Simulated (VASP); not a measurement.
# Mo in VASP: single point with PBE

Aim: the single point of Mo with PBE.

Program: VASP 6.6.1. These are calculated values, not measurements. Logs are shortened: lines on timing, memory, paths and dates and some standing lists are left out, and cuts for length are marked.

## (1) The cell of the first run

The cell holds a slab with vacuum, 3 atoms: a = 2.737 Å, b = 2.737 Å, c = 24.106 Å, α = 90.00°, β = 90.00°, γ = 109.47°.

## (2) Single point, PBE

File INCAR:

```
SYSTEM = Mo
PREC     = Accurate       ! precision mode
ENCUT    = 400            ! plane-wave cutoff, eV
EDIFF    = 1E-6           ! SCF threshold, eV
ISMEAR   = 1              ! smearing method
SIGMA    = 0.1            ! smearing width, eV
LREAL    = .False.        ! projectors in reciprocal space
LASPH    = .True.         ! aspherical terms in the spheres
NELM     = 120            ! most SCF steps
ALGO     = Normal         ! electronic algorithm
ISIF     = 2              ! what is computed and relaxed
LWAVE    = .False.        ! write WAVECAR
LCHARG   = .False.        ! write CHGCAR
LDIPOL   = .True.       
IDIPOL   = 3            
DIPOL    = 0.5 0.5 0.338
GGA      = PE             ! functional
NBANDS   = 28             ! bands
GGA_COMPAT= .False.      
NELMDL   = -8
```

File KPOINTS:

```
Automatic mesh
0
Gamma
  14 14 1
  0 0 0
```

File POSCAR:

```
Mo
1.0
    2.7370400954      0.0000000045      0.0000000000
   -0.9123467279      2.5805061387      0.0000000000
    0.0000000000      0.0000000000     24.1064321199
Mo
3
Direct
    0.0000000000      0.0000000000      0.2488962270
    0.5000000000      0.5000000000      0.3360866739
    0.0000000000      0.0000000000      0.4296554800
```

Potentials or basis: VASP PAW PBE potentials, release 64 (Mo_sv).

Started as:

```bash
$ cat potpaw_PBE.64/Mo_sv/POTCAR > POTCAR
$ mpirun -np 1 vasp_std > vasp.out
```

OUTCAR:

```text
SYSTEM = Mo
   PREC = Accurate
   ENCUT = 400
   EDIFF = 1E-6
   ISMEAR = 1
   LREAL = .False.
   LASPH = .True.
   NELM = 120
   ISIF = 2
   GGA = PE
   NELMDL = -8

 ion  position               nearest neighbor table
   1  0.000  0.000  0.249-   2 2.63   2 2.63   2 3.07   2 3.07
   2  0.500  0.500  0.336-   1 2.63   1 2.63   3 2.75   3 2.75   1 3.07   1 3.07   3 3.18   3 3.18

   3  0.000  0.000  0.430-   2 2.75   2 2.75   2 3.18   2 3.18

  LATTYP: Found a base centered orthorhombic cell.
 ALAT       =     3.1604616499
 B/A-ratio  =     1.4142135770
 C/A-ratio  =     7.6275034442

  Lattice vectors:

 A1 = (   2.7370400954,   0.0000000045,   0.0000000000)
 A2 = (  -0.9123467279,   2.5805061387,   0.0000000000)
 A3 = (   0.0000000000,   0.0000000000,  24.1064321199)

Analysis of symmetry for initial positions (statically):
=====================================================================
 Subroutine PRICEL returns:
 Original cell was already a primitive cell.

 Routine SETGRP: Setting up the symmetry group for a
 base centered orthorhombic supercell.

 Subroutine GETGRP returns: Found  4 space group operations
 (whereof  4 operations were pure point group operations)
 out of a pool of  8 trial point group operations.

The static configuration has the point symmetry C_2v.

Analysis of symmetry for dynamics (positions and initial velocities):
=====================================================================
 Subroutine PRICEL returns:
 Original cell was already a primitive cell.

 Routine SETGRP: Setting up the symmetry group for a
 base centered orthorhombic supercell.

 Subroutine GETGRP returns: Found  4 space group operations
 (whereof  4 operations were pure point group operations)
 out of a pool of  8 trial point group operations.

The dynamic configuration has the point symmetry C_2v.

 Subroutine INISYM returns: Found  4 space group operations
 (whereof  4 operations are pure point group operations),
 and found     1 'primitive' translations

----------------------------------------------------------------------------------------

                                     Primitive cell

  volume of cell :     170.2625

  direct lattice vectors                    reciprocal lattice vectors
     2.737040095  0.000000004  0.000000000     0.365358184  0.129173630  0.000000000
    -0.912346728  2.580506139  0.000000000    -0.000000001  0.387520876  0.000000000
     0.000000000  0.000000000 24.106432120     0.000000000  0.000000000  0.041482704

  length of vectors
     2.737040095  2.737040095 24.106432120     0.387520876  0.387520876  0.041482704

  position of ions in fractional coordinates (direct lattice)
     0.000000000  0.000000000  0.248896227
     0.500000000  0.500000000  0.336086674
     0.000000000  0.000000000  0.429655480

  ion indices of the primitive-cell ions
   primitive index   ion index
                 1           1
                 2           2
                 3           3

----------------------------------------------------------------------------------------

 KPOINTS: Automatic mesh

Automatic generation of k-mesh.
 Grid dimensions read from file:
 generate k-points for:   14   14    1

 Generating k-lattice:

  Cartesian coordinates                     Fractional coordinates (reciprocal lattice)
     0.026097013  0.009226688  0.000000000     0.071428571  0.000000000  0.000000000
    -0.000000000  0.027680063  0.000000000     0.000000000  0.071428571  0.000000000
     0.000000000  0.000000000  0.041482704     0.000000000  0.000000000  1.000000000

  Length of vectors
     0.027680063  0.027680063  0.041482704

  Shift w.r.t. Gamma in fractional coordinates (k-lattice)
     0.000000000  0.000000000  0.000000000

 Subroutine IBZKPT returns following result:
 ===========================================

 Found     57 irreducible k-points:

 Following reciprocal coordinates:
            Coordinates               Weight
  0.000000  0.000000  0.000000      1.000000
  0.071429  0.000000  0.000000      4.000000
  0.142857  0.000000  0.000000      4.000000
  0.214286 -0.000000  0.000000      4.000000
  0.285714  0.000000  0.000000      4.000000
  0.357143  0.000000  0.000000      4.000000
[... 16 lines left out ...]
  0.214286  0.142857  0.000000      4.000000
  0.285714  0.142857  0.000000      4.000000
 [... further k-points ...]
   k-points           NKPTS =     57   k-points in BZ     NKDIM =     57   number of bands    NBANDS=     28
   number of dos      NEDOS =    301   number of ions     NIONS =      3
   total plane-waves  NPLWV =  51840
   dimension x,y,z NGX =    18 NGY =   18 NGZ =  160
   dimension x,y,z NGXF=    36 NGYF=   36 NGZF=  320
   ions per type =               3
   NGX,Y,Z   is equivalent  to a cutoff of  10.93, 10.93, 11.03 a.u.
   NGXF,Y,Z  is equivalent  to a cutoff of  21.87, 21.87, 22.07 a.u.
 SYSTEM =  Mo
   PREC   = accura    normal or accurate (medium, high low for compatibility)
   ISTART =      0    job   : 0-new  1-cont  2-samecut
   ICHARG =      2    charge: 1-file 2-atom 10-const
   ISPIN  =      1    spin polarized calculation?
   LNONCOLLINEAR =      F non collinear calculations
   LSORBIT =      F    spin-orbit coupling
   LASPH  =      T    aspherical Exc in radial PAW
   ENCUT  =  400.0 eV  29.40 Ry    5.42 a.u.   4.46  4.46 39.31*2*pi/ulx,y,z
   NELM   =    120;   NELMIN=  2; NELMDL= -8     # of ELM steps
   EDIFF  = 0.1E-05   stopping-criterion for ELM
   LREAL  =      F    real-space projection
[... 7 lines left out ...]
   TEBEG  =    0.0;   TEEND  =   0.0 temperature during run
   PSTRESS=    0.0 pullay stress
   NELECT =      42.0000    total number of electrons
   NUPDOWN=      -1.0000    fix difference up-down
   EMIN   =  10.00;   EMAX   =-10.00  energy-range for DOS
   EFERMI =   0.00;   METHOD = LEGACY
   ISMEAR =     1;   SIGMA  =   0.10  broadening in eV -4-tet -1-fermi 0-gaus
   EFERMI_NEDOS =   21; number of points for ismear=-14 and -15
   IALGO  =     38    algorithm
   IMIX   =      4    mixing-type and parameters
     AMIX     =   0.40;   BMIX     =  1.00
     AMIX_MAG =   1.60;   BMIX_MAG =  1.00
  volume/ion in A,a.u.               =      56.75       383.00
  Fermi-wavevector in a.u.,A,eV,Ry     =   1.026719  1.940218 14.342607  1.054152
  Thomas-Fermi vector in A             =   2.160626
   LORBIT       =      0    0 simple, 1 ext, 2 COOP (PROOUT), +10 PAW based schemes
   GGA     = PE    functional components
   LHFCALC =     F    Hartree Fock is set to
   AEXX    =    0.0000 exact exchange contribution
   IVDW    =     0    specifies the selected vdW correction
   LEPSILON=     F    determine dielectric tensor
   LRPA    =     F    only Hartree local field effects (RPA)
 non-spin polarized calculation
 Methfessel and Paxton  Order N= 1 SIGMA  =   0.10
  energy-cutoff  :      400.00
  volume of cell :      170.26
 maximum number of plane-waves:      3161
 NGX is ok and might be reduce to    18

 dipolmoment           0.000000      0.000000     -0.087508 electrons x Angstroem

 number of electron      42.0000009 magnetization

 dipolmoment           0.000000      0.000000      0.008215 electrons x Angstroem

 Free energy of the ion-electron system (eV)
  ---------------------------------------------------
  ext. energy  EPLUGINS =         0.00000000
  ---------------------------------------------------
  free energy    TOTEN  =       -30.20619332 eV

  energy without entropy =      -30.20299250  energy(sigma->0) =      -30.20512638

 E-fermi :   0.1454     XC(G=0):  -4.5892

 val. band max:        0.1227886149   @ k =   0.5000   0.2857   0.0000
 cond. band min:       0.1478708280   @ k =  -0.4286   0.4286   0.0000
 fundamental gap:      0.0250822132
 Fermi energy:         0.1453570304

 k-point     1 :       0.0000    0.0000    0.0000
  band No.  band energies     occupation
      1     -61.1113      2.00000
      2     -60.8221      2.00000
      3     -60.7447      2.00000
      4     -35.6176      2.00000
      5     -34.9959      2.00000
      6     -34.8136      2.00000
[... 20 lines left out ...]
     27       1.8215     -0.00000
     28       2.0226     -0.00000

 k-point     2 :       0.0714    0.0000    0.0000
  band No.  band energies     occupation
      1     -61.1032      2.00000
      2     -60.8161      2.00000
      3     -60.7401      2.00000
      4     -35.6032      2.00000
      5     -35.0259      2.00000
      6     -34.8069      2.00000
[... 20 lines left out ...]
     27       1.9056     -0.00000
     28       2.1277     -0.00000

 k-point     3 :       0.1429    0.0000    0.0000
  band No.  band energies     occupation
      1     -61.0804      2.00000
      2     -60.7993      2.00000
      3     -60.7273      2.00000
      4     -35.5635      2.00000
      5     -35.1149      2.00000
      6     -34.8029      2.00000
[... 20 lines left out ...]
     27       1.8905     -0.00000
     28       2.3166      0.00000

 k-point     4 :       0.2143   -0.0000    0.0000
  band No.  band energies     occupation
      1     -61.0470      2.00000
      2     -60.7750      2.00000
      3     -60.7089      2.00000
      4     -35.5111      2.00000
      5     -35.2607      2.00000
      6     -34.8293      2.00000
[... 20 lines left out ...]
     27       1.8675     -0.00000
     28       2.3982      0.00000

 k-point     5 :       0.2857    0.0000    0.0000
  band No.  band energies     occupation
      1     -61.0091      2.00000
      2     -60.7484      2.00000
      3     -60.6885      2.00000
      4     -35.4857      2.00000
      5     -35.4263      2.00000
      6     -34.9167      2.00000
[... 20 lines left out ...]
     27       2.1835      0.00000
     28       2.4866      0.00000

 k-point     6 :       0.3571    0.0000    0.0000
  band No.  band energies     occupation
      1     -60.9741      2.00000
      2     -60.7248      2.00000
      3     -60.6701      2.00000
      4     -35.6218      2.00000
      5     -35.4710      2.00000
      6     -35.1016      2.00000
[... 463 lines left out ...]
      5     -34.9908      2.00000
      6     -34.8390      2.00000
[... 20 lines left out ...]
     27       1.6795     -0.00000
     28       2.1336     -0.00000

 k-point    22 :       0.1429    0.1429    0.0000
  band No.  band energies     occupation
      1     -61.0378      2.00000
      2     -60.7730      2.00000
      3     -60.7113      2.00000
      4     -35.4833      2.00000
      5     -35.2740      2.00000
      6     -34.8142      2.00000
[... 20 lines left out ...]
     27       2.4237      0.00000
     28       2.4786      0.00000

 k-point    23 :       0.2143    0.1429    0.0000
  band No.  band energies     occupation
      1     -61.0035      2.00000
      2     -60.7493      2.00000
      3     -60.6929      2.00000
      4     -35.4444      2.00000
      5     -35.3676      2.00000
      6     -34.8703      2.00000
[... 20 lines left out ...]
     27       2.4104      0.00000
     28       2.8528      0.00000

 k-point    24 :       0.2857    0.1429    0.0000
  band No.  band energies     occupation
      1     -60.9690      2.00000
      2     -60.7245      2.00000
      3     -60.6718      2.00000
      4     -35.5148      2.00000
      5     -35.4063      2.00000
      6     -34.9669      2.00000
[... 20 lines left out ...]
     27       2.4721      0.00000
     28       3.2215      0.00000

 [... further k-points ...]

------------------------ aborting loop because EDIFF is reached ----------------------------------------

 vacuum level on the upper side and lower side of the slab       (xc-potential included)        -0.054        -0.277

  FORCE on cell =-STRESS in cart. coord.  units (eV):
  Direction    XX          YY          ZZ          XY          YZ          ZX
  --------------------------------------------------------------------------------------
  -------------------------------------------------------------------------------------
  Total       -3.2711629     -3.2184674     -1.0202748      0.0745227      0.0000000      0.0000000
  in kB      -30.7817824    -30.2859151     -9.6008294      0.7012621      0.0000000      0.0000000
  external PRESSURE =     -23.5561756 kB  Pullay stress =       0.0000000 kB

 VOLUME and BASIS-vectors are now :
 -----------------------------------------------------------------------------
  energy-cutoff  :      400.00
  volume of cell :      170.26
      direct lattice vectors                 reciprocal lattice vectors
     2.737040095  0.000000004  0.000000000     0.365358184  0.129173630  0.000000000
    -0.912346728  2.580506139  0.000000000    -0.000000001  0.387520876  0.000000000
     0.000000000  0.000000000 24.106432120     0.000000000  0.000000000  0.041482704

 POSITION                                       TOTAL-FORCE (eV/Angst)
 -----------------------------------------------------------------------------------
      0.00000      0.00000      6.00000         0.000000      0.000000     -0.288194
      0.91235      1.29025      8.10185         0.000000      0.000000      0.871899
      0.00000      0.00000     10.35746         0.000000      0.000000     -0.583706
 -----------------------------------------------------------------------------------
    total drift:                               -0.000000     -0.000000      0.000138

  FREE ENERGIE OF THE ION-ELECTRON SYSTEM (eV)
  ---------------------------------------------------
  free  energy   TOTEN  =       -30.2061933233 eV

  energy  without entropy=      -30.2029924951  energy(sigma->0) =      -30.20512638

 vacuum level on the upper side and lower side of the slab         4.769         4.547
```

Run time: 6.2 min. Hardware: 1 thread of Intel Xeon (Emerald Rapids), shared host; peak memory 0.3 GiB.

What came out:

```yaml
Free_energy: -30.2062 eV
Largest_force: 0.872 eV/Å
Band_gap_on_the_k_mesh: zero (bands 21 and 22 overlap by 1.95 eV)
```

Forces in eV/Å, atoms in the order of the input:
```
Mo   0.000  0.000 -0.288
Mo   0.000  0.000  0.872
Mo   0.000  0.000 -0.584
```

The gap in the log of VASP goes by the Fermi energy; the results here count the filled bands.